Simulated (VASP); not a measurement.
Wanted: the native input for a VASP 6.6.1 run.

```yaml
Task: single point
Functional: PBE
Potentials_or_basis: VASP PAW PBE potentials, release 64 (Al, Ru_pv)
Cutoff: 500 eV
k_mesh: 4 × 4 × 3
Occupations: gaussian, width 0.2 eV
Spin: no spin polarisation
Dipole_correction: no
Further_INCAR_settings: ALGO = Normal; EDIFF = 1e-06; NBANDS = 36
```

The structure of Al4Ru3 lies in POSCAR:

```
Al4Ru3
1.0
    5.3295782405      0.0000000000      0.0000000000
   -2.6647891202      4.6155501477      0.0000000000
    0.0000000000      0.0000000000      4.9283104086
Al Ru
4 3
Direct
    0.5000000000      0.0000000000      0.5549538021
    0.0000000000      0.5000000000      0.5549538021
    0.5000000000      0.5000000000      0.5549538021
    0.0000000000      0.0000000000      0.0643912694
    0.5000000000      0.0000000000      0.0546201315
    0.0000000000      0.5000000000      0.0546201315
    0.5000000000      0.5000000000      0.0546201315
```

The cell was generated, and may not be a known phase.

These files were run (other wordings do the same):

INCAR

```
SYSTEM = Al4Ru3
  PREC = Accurate
  ENCUT = 500
  EDIFF = 1E-6
  ISMEAR = 0
  SIGMA = 0.2
  LREAL = .False.
  LASPH = .True.
  NELM = 120
  ALGO = Normal
  ISIF = 2
  LWAVE = .False.
  LCHARG = .True.
  GGA = PE
  LELF = .True.
  LVHAR = .True.
  NBANDS = 36
  GGA_COMPAT = .False.
```

KPOINTS

```
regular mesh
0
Gamma
  4 4 3
  0 0 0
```

Potentials or basis: VASP PAW PBE potentials, release 64 (Al, Ru_pv).

The run is started by

```sh
$ cat potpaw_PBE.64/Al/POTCAR potpaw_PBE.64/Ru_pv/POTCAR > POTCAR
$ mpirun -np 1 vasp_std > vasp.out
```

It gave:

- Pressure: -0.3 GPa
- Largest force: 0.035 eV/Å
- Band gap on the k mesh: zero (bands 27 and 28 overlap by 0.48 eV)

Caveat: the k points lie up to 0.42 Å⁻¹ apart.

It took 24 s on 1 thread of Intel Xeon 8481C, with other jobs on the host, peak memory 0.23 GiB.
